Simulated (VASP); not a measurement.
# MgO (flat sheet) in VASP: notebook

Runs on MgO (flat sheet). Level: PBE. Tasks: single point.

All numbers are computed with VASP 6.6.1; they aren't measurements. Logs are shortened: lines on timing, memory, paths and dates and some standing lists are left out, and cuts for length are marked.

**1. The cell of the first run**

The cell holds a slab with vacuum, 2 atoms: a = 3.302 Å, b = 3.302 Å, c = 23.800 Å, α = 90.00°, β = 90.00°, γ = 120.00°.

**2. Single point, PBE**

File INCAR:

```
SYSTEM = MgO
  PREC = Accurate
  ENCUT = 520
  EDIFF = 1E-7
  ISMEAR = 0
  SIGMA = 0.02
  LREAL = .FALSE.
  LASPH = .TRUE.
  NELM = 80
  ALGO = Normal
  ISIF = 2
  LWAVE = .FALSE.
  LCHARG = .TRUE.
  LDIPOL = .TRUE.
  IDIPOL = 3
  DIPOL = 0.5 0.5 0.378
  GGA = PE
  LELF = .TRUE.
  LVHAR = .TRUE.
  LVACPOTAV = .TRUE.
  NBANDS = 11
```

File KPOINTS:

```
regular mesh
0
G
  12 12 1
  0 0 0
```

File POSCAR:

```
MgO
1.0
    3.3016081898      0.0000000000      0.0000000000
   -1.6508040949      2.8592765657      0.0000000000
    0.0000000000      0.0000000000     23.8000000000
Mg O
1 1
Direct
    0.3333333333      0.6666666667      0.3781512605
    0.6666666667      0.3333333333      0.3781512605
```

Potentials or basis: VASP PAW PBE potentials, release 64 (Mg, O).

Run with:

```console
> cat potpaw_PBE.64/Mg/POTCAR potpaw_PBE.64/O/POTCAR > POTCAR
> mpirun -np 1 vasp_std > vasp.out
```

OUTCAR:

```text
SYSTEM = MgO
   PREC = Accurate
   ENCUT = 520
   EDIFF = 1E-7
   ISMEAR = 0
   LREAL = .FALSE.
   LASPH = .TRUE.
   NELM = 80
   ISIF = 2
   GGA = PE

 ion  position               nearest neighbor table
   1  0.333  0.667  0.378-   2 1.91   2 1.91   2 1.91
   2  0.667  0.333  0.378-   1 1.91   1 1.91   1 1.91

  LATTYP: Found a hexagonal cell.
 ALAT       =     3.3016081898
 C/A-ratio  =     7.2086082393

  Lattice vectors:

 A1 = (   3.3016081898,   0.0000000000,   0.0000000000)
 A2 = (  -1.6508040949,   2.8592765657,   0.0000000000)
 A3 = (   0.0000000000,   0.0000000000,  23.8000000000)

Analysis of symmetry for initial positions (statically):
=====================================================================
 Subroutine PRICEL returns:
 Original cell was already a primitive cell.

 Routine SETGRP: Setting up the symmetry group for a
 hexagonal supercell.

 Subroutine GETGRP returns: Found 12 space group operations
 (whereof  6 operations were pure point group operations)
 out of a pool of 24 trial point group operations.

The static configuration has the point symmetry C_3v.
 The point group associated with its full space group is D_3h.

Analysis of symmetry for dynamics (positions and initial velocities):
=====================================================================
 Subroutine PRICEL returns:
 Original cell was already a primitive cell.

 Routine SETGRP: Setting up the symmetry group for a
 hexagonal supercell.

 Subroutine GETGRP returns: Found 12 space group operations
 (whereof  6 operations were pure point group operations)
 out of a pool of 24 trial point group operations.

The dynamic configuration has the point symmetry C_3v.
 The point group associated with its full space group is D_3h.

 Subroutine INISYM returns: Found 12 space group operations
 (whereof  6 operations are pure point group operations),
 and found     1 'primitive' translations

----------------------------------------------------------------------------------------

                                     Primitive cell

  volume of cell :     224.6770

  direct lattice vectors                    reciprocal lattice vectors
     3.301608190  0.000000000  0.000000000     0.302882699  0.174869408  0.000000000
    -1.650804095  2.859276566  0.000000000     0.000000000  0.349738816  0.000000000
     0.000000000  0.000000000 23.800000000     0.000000000  0.000000000  0.042016807

  length of vectors
     3.301608190  3.301608190 23.800000000     0.349738816  0.349738816  0.042016807

  position of ions in fractional coordinates (direct lattice)
     0.333333333  0.666666667  0.378151260
     0.666666667  0.333333333  0.378151260

  ion indices of the primitive-cell ions
   primitive index   ion index
                 1           1
                 2           2

----------------------------------------------------------------------------------------

 KPOINTS: regular mesh

Automatic generation of k-mesh.
 Grid dimensions read from file:
 generate k-points for:   12   12    1

 Generating k-lattice:

  Cartesian coordinates                     Fractional coordinates (reciprocal lattice)
     0.025240225  0.014572451  0.000000000     0.083333333  0.000000000  0.000000000
     0.000000000  0.029144901  0.000000000     0.000000000  0.083333333  0.000000000
     0.000000000  0.000000000  0.042016807     0.000000000  0.000000000  1.000000000

  Length of vectors
     0.029144901  0.029144901  0.042016807

  Shift w.r.t. Gamma in fractional coordinates (k-lattice)
     0.000000000  0.000000000  0.000000000

 Subroutine IBZKPT returns following result:
 ===========================================

 Found     19 irreducible k-points:

 Following reciprocal coordinates:
            Coordinates               Weight
  0.000000  0.000000  0.000000      1.000000
  0.083333  0.000000  0.000000      6.000000
  0.166667  0.000000  0.000000      6.000000
  0.250000  0.000000  0.000000      6.000000
  0.333333 -0.000000  0.000000      6.000000
  0.416667  0.000000  0.000000      6.000000
[... 11 lines left out ...]
  0.333333  0.250000  0.000000     12.000000
  0.333333  0.333333  0.000000      2.000000
   k-points           NKPTS =     19   k-points in BZ     NKDIM =     19   number of bands    NBANDS=     11
   number of dos      NEDOS =    301   number of ions     NIONS =      2
   total plane-waves  NPLWV = 141120
   dimension x,y,z NGX =    28 NGY =   28 NGZ =  180
   dimension x,y,z NGXF=    56 NGYF=   56 NGZF=  360
   ions per type =               1   1
   NGX,Y,Z   is equivalent  to a cutoff of  14.10, 14.10, 12.57 a.u.
   NGXF,Y,Z  is equivalent  to a cutoff of  28.20, 28.20, 25.15 a.u.
 SYSTEM =  MgO
   PREC   = accura    normal or accurate (medium, high low for compatibility)
   ISTART =      0    job   : 0-new  1-cont  2-samecut
   ICHARG =      2    charge: 1-file 2-atom 10-const
   ISPIN  =      1    spin polarized calculation?
   LNONCOLLINEAR =      F non collinear calculations
   LSORBIT =      F    spin-orbit coupling
   LASPH  =      T    aspherical Exc in radial PAW
   ENCUT  =  520.0 eV  38.22 Ry    6.18 a.u.   6.14  6.14 44.25*2*pi/ulx,y,z
   NELM   =     80;   NELMIN=  2; NELMDL= -5     # of ELM steps
   EDIFF  = 0.1E-06   stopping-criterion for ELM
   LREAL  =      F    real-space projection
   EDIFFG = 0.1E-05   stopping-criterion for IOM
   NSW    =      0    number of steps for IOM
   IBRION =     -1    ionic relax: 0-MD 1-quasi-New 2-CG
   NFREE  =      0    steps in history (QN), initial steepest desc. (CG)
   ISIF   =      2    stress and relaxation
   ISYM   =      2    0-nonsym 1-usesym 2-fastsym
   POTIM  = 0.5000    time-step for ionic-motion
   TEBEG  =    0.0;   TEEND  =   0.0 temperature during run
   PSTRESS=    0.0 pullay stress
   NELECT =       8.0000    total number of electrons
   NUPDOWN=      -1.0000    fix difference up-down
   EMIN   =  10.00;   EMAX   =-10.00  energy-range for DOS
   EFERMI =   0.00;   METHOD = LEGACY
   ISMEAR =     0;   SIGMA  =   0.02  broadening in eV -4-tet -1-fermi 0-gaus
   EFERMI_NEDOS =   21; number of points for ismear=-14 and -15
   IALGO  =     38    algorithm
   IMIX   =      4    mixing-type and parameters
     AMIX     =   0.40;   BMIX     =  1.00
     AMIX_MAG =   1.60;   BMIX_MAG =  1.00
  volume/ion in A,a.u.               =     112.34       758.10
  Fermi-wavevector in a.u.,A,eV,Ry     =   0.538582  1.017773  3.946652  0.290071
  Thomas-Fermi vector in A             =   1.564876
   LORBIT       =      0    0 simple, 1 ext, 2 COOP (PROOUT), +10 PAW based schemes
   GGA     = PE    functional components
   LHFCALC =     F    Hartree Fock is set to
   AEXX    =    0.0000 exact exchange contribution
   IVDW    =     0    specifies the selected vdW correction
   LEPSILON=     F    determine dielectric tensor
   LRPA    =     F    only Hartree local field effects (RPA)
 non-spin polarized calculation
 Gauss-broadening in eV      SIGMA  =   0.02
  energy-cutoff  :      520.00
  volume of cell :      224.68
 maximum number of plane-waves:      6096
 NGX is ok and might be reduce to    28
   NGX = 13   NGY = 13   NGZ = 89

 dipolmoment           0.000000      0.000000     -0.000000 electrons x Angstroem

 number of electron       7.9999998 magnetization

 dipolmoment           0.000000      0.000000      0.000000 electrons x Angstroem

 Free energy of the ion-electron system (eV)
  ---------------------------------------------------
  ext. energy  EPLUGINS =         0.00000000
  ---------------------------------------------------
  free energy    TOTEN  =       -10.98189193 eV

  energy without entropy =      -10.98189193  energy(sigma->0) =      -10.98189193

 E-fermi :  -4.7205     XC(G=0):  -1.5694

 val. band max:       -4.8457198512   @ k =   0.3333   0.3333   0.0000
 cond. band min:      -1.4780119474   @ k =   0.0000   0.0000   0.0000
 fundamental gap:      3.3677079039
 Fermi energy:        -4.7204944523

 k-point     1 :       0.0000    0.0000    0.0000
  band No.  band energies     occupation
      1     -20.1865      2.00000
      2      -5.7960      2.00000
      3      -5.1777      2.00000
      4      -5.1777      2.00000
      5      -1.4780      0.00000
      6       0.1709      0.00000
      7       0.7132      0.00000
      8       1.2357      0.00000
      9       1.2632      0.00000
     10       2.4731      0.00000
     11       2.5143      0.00000

 k-point     2 :       0.0833    0.0000    0.0000
  band No.  band energies     occupation
      1     -20.1605      2.00000
      2      -5.7457      2.00000
      3      -5.3686      2.00000
      4      -5.1937      2.00000
      5      -1.2645      0.00000
      6       0.2722      0.00000
      7       0.8447      0.00000
      8       1.3534      0.00000
      9       1.4041      0.00000
     10       2.5810      0.00000
     11       2.6571      0.00000

 k-point     3 :       0.1667    0.0000    0.0000
  band No.  band energies     occupation
      1     -20.0885      2.00000
      2      -5.8182      2.00000
      3      -5.6042      2.00000
      4      -5.2369      2.00000
      5      -0.7173      0.00000
      6       0.5695      0.00000
      7       1.2360      0.00000
      8       1.7065      0.00000
      9       1.8174      0.00000
     10       2.9041      0.00000
     11       3.0754      0.00000

 k-point     4 :       0.2500    0.0000    0.0000
  band No.  band energies     occupation
      1     -19.9882      2.00000
      2      -6.3286      2.00000
      3      -5.4005      2.00000
      4      -5.2946      2.00000
      5       0.0395      0.00000
      6       1.0420      0.00000
      7       1.8812      0.00000
      8       2.2950      0.00000
      9       2.4816      0.00000
     10       3.4404      0.00000
     11       3.7408      0.00000

 k-point     5 :       0.3333   -0.0000    0.0000
  band No.  band energies     occupation
      1     -19.8853      2.00000
      2      -6.7676      2.00000
      3      -5.3510      2.00000
      4      -5.1832      2.00000
      5       0.9550      0.00000
      6       1.6501      0.00000
      7       2.7759      0.00000
      8       3.1169      0.00000
      9       3.3735      0.00000
     10       4.1764      0.00000
     11       4.5984      0.00000
[... 141 lines left out ...]
 k-point    16 :       0.4167    0.1667    0.0000
  band No.  band energies     occupation
      1     -19.7569      2.00000
      2      -6.9729      2.00000
      3      -5.7942      2.00000
      4      -4.9029      2.00000
      5       3.0265      0.00000
      6       3.4311      0.00000
      7       3.6942      0.00000
      8       4.7232      0.00000
      9       5.6201      0.00000
     10       5.6995      0.00000
     11       5.8897      0.00000

 k-point    17 :       0.2500    0.2500    0.0000
  band No.  band energies     occupation
      1     -19.7820      2.00000
      2      -6.7918      2.00000
      3      -5.8949      2.00000
      4      -4.9606      2.00000
      5       2.3363      0.00000
      6       2.5769      0.00000
      7       4.1777      0.00000
      8       4.4272      0.00000
      9       4.7431      0.00000
     10       5.0936      0.00000
     11       5.3717      0.00000

 k-point    18 :       0.3333    0.2500    0.0000
  band No.  band energies     occupation
      1     -19.7437      2.00000
      2      -6.7664      2.00000
      3      -6.1137      2.00000
      4      -4.8757      2.00000
      5       3.2734      0.00000
      6       3.4095      0.00000
      7       4.4283      0.00000
      8       4.9706      0.00000
      9       5.4210      0.00000
     10       5.6764      0.00000
     11       5.8332      0.00000

 k-point    19 :       0.3333    0.3333    0.0000
  band No.  band energies     occupation
      1     -19.7299      2.00000
      2      -6.5249      2.00000
      3      -6.4390      2.00000
      4      -4.8457      2.00000
      5       3.7864      0.00000
      6       4.1361      0.00000
      7       4.2939      0.00000
      8       4.5926      0.00000
      9       5.5383      0.00000
     10       6.2055      0.00000
     11       6.7676      0.00000

------------------------ aborting loop because EDIFF is reached ----------------------------------------

 vacuum level on the upper side and lower side of the slab       (xc-potential included)        -0.117        -0.114

  FORCE on cell =-STRESS in cart. coord.  units (eV):
  Direction    XX          YY          ZZ          XY          YZ          ZX
  --------------------------------------------------------------------------------------
  -------------------------------------------------------------------------------------
  Total       -0.0375124     -0.0375124     -0.0220182      0.0000000      0.0000000      0.0000000
  in kB       -0.2675017     -0.2675017     -0.1570120      0.0000000      0.0000000      0.0000000
  external PRESSURE =      -0.2306718 kB  Pullay stress =       0.0000000 kB

 VOLUME and BASIS-vectors are now :
 -----------------------------------------------------------------------------
  energy-cutoff  :      520.00
  volume of cell :      224.68
      direct lattice vectors                 reciprocal lattice vectors
     3.301608190  0.000000000  0.000000000     0.302882699  0.174869408  0.000000000
    -1.650804095  2.859276566  0.000000000     0.000000000  0.349738816  0.000000000
     0.000000000  0.000000000 23.800000000     0.000000000  0.000000000  0.042016807

 POSITION                                       TOTAL-FORCE (eV/Angst)
 -----------------------------------------------------------------------------------
     -0.00000      1.90618      9.00000        -0.000000      0.000000      0.000000
      1.65080      0.95309      9.00000         0.000000     -0.000000      0.000000
 -----------------------------------------------------------------------------------
    total drift:                               -0.000001      0.000001      0.000031

  FREE ENERGIE OF THE ION-ELECTRON SYSTEM (eV)
  ---------------------------------------------------
  free  energy   TOTEN  =       -10.9818919276 eV

  energy  without entropy=      -10.9818919276  energy(sigma->0) =      -10.98189193

 vacuum level on the upper side and lower side of the slab         0.692         0.692
```

Wall time 1.7 min (1 thread of Intel Xeon Platinum 8488C (Sapphire Rapids), shared host); peak memory 0.38 GiB.

What came out:

* Free energy: -10.9819 eV
* Band gap on the k mesh: 3.37 eV, indirect (least direct gap 3.70 eV)
* Ionisation potential of the upper face: 5.54 eV

Levels at points of the mesh, in eV from the valence-band top:
```csv
k point,band 1,band 2,band 3,band 4,band 5,band 6,band 7,band 8,band 9
"(0.00, 0.00, 0.00)",-15.34,-0.95,-0.33,-0.33,3.37,5.02,5.56,6.08,6.11
"(0.50, 0.00, 0.00)",-14.93,-2.31,-0.56,-0.10,7.53,7.76,8.30,9.37,10.10
```

**3. Single point, PBE**

File INCAR:

```
  PREC = Accurate
  ENCUT = 520
  EDIFF = 1E-6
  ISMEAR = 0
  SIGMA = 0.02
  LREAL = F
  LASPH = T
  NELM = 100
  ALGO = Normal
  ISIF = 2
  LWAVE = F
  LCHARG = F
  LDIPOL = T
  IDIPOL = 3
  DIPOL = 0.5 0.5 0.378
  GGA = PE
  NBANDS = 11
```

File KPOINTS:

```
regular mesh
0
Gamma
  12 12 1
```

POSCAR is that of step 2.

Potentials or basis: VASP PAW PBE potentials, release 64 (Mg, O).

Run with:

```console
> cat potpaw_PBE.64/Mg/POTCAR potpaw_PBE.64/O/POTCAR > POTCAR
> mpirun -np 1 vasp_std > vasp.out
```

Wall time 1.7 min (1 thread of Intel Xeon Platinum 8488C (Sapphire Rapids), shared host); peak memory 0.36 GiB.

It converged, with:

* Free energy: -10.9819 eV
* Band gap on the k mesh: 3.37 eV, indirect (least direct gap 3.70 eV)

Levels at points of the mesh, in eV from the valence-band top:
```csv
k point,band 2,band 3,band 4,band 5,band 6,band 7
"(0.00, 0.00, 0.00)",-0.95,-0.33,-0.33,3.37,5.02,5.55
"(0.50, 0.00, 0.00)",-2.31,-0.56,-0.10,7.52,7.76,8.30
```
